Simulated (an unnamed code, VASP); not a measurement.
# Mn3Cu in VASP and in the unnamed code

```
CELL_PARAMETERS angstrom
3.48239 0.00000 0.00000
0.00000 3.48239 0.00000
0.00000 0.00000 3.48239
ATOMIC_POSITIONS crystal
Mn 0.00000 0.50000 0.50000
Mn 0.50000 0.00000 0.50000
Mn 0.50000 0.50000 0.00000
Cu 0.00000 0.00000 0.00000
```

Alike in both runs: task single point; functional PBEsol; k mesh 12 × 12 × 12; occupations gaussian, width 0.1 eV; collinear spin.

```csv
,VASP,unnamed code
version,VASP 6.6.1,unnamed code
potentials or method,"VASP PAW PBE potentials, release 64 (Mn_pv, Cu)","scalar-relativistic, plane waves, PAW"
plane-wave cutoff (eV),520,420
valence electrons in the cell,50,64
```

```csv
,VASP,unnamed code,unnamed code less VASP
gap on the k mesh at the Fermi level (eV),none,none,-
pressure (GPa),0.4,0.0,-0.35
net moment per atom (μB),0.33,0.30,-0.023
size of the moment on the site where the two differ most (μB),0.44,0.40,-0.034
```

VASP's potentials were made for PBE, not for PBEsol. Site moments also hang on the region over which each program counts them. A gap of «none» marks a metal or a gap that the smearing closes. The functional is the same, so the differences come from potentials, cutoffs and numerics. VASP's potentials hold 50 valence electrons a cell and the unnamed code's 64, so a difference there can come from the potentials and not from the codes.

Time and hardware:

|  | VASP | unnamed code |
| --- | --- | --- |
| wall time | not given | 21 s |
| run on | 1 core | 1 thread |
| processor | Intel Xeon 6975P-C (Granite Rapids) | Intel Xeon 6975P-C (Granite Rapids) |
| launch command | `mpirun -np 1 vasp_std > vasp.out` | `dft run input.yaml --threads 1 --pin off --max-ram 2560MiB --backend cpu --events-out ev --progress --plain --runs-dir out` |

Each run was timed once on a shared host, so it is rough. A run may also have computed things that aren't shown. The unnamed code was a development build.
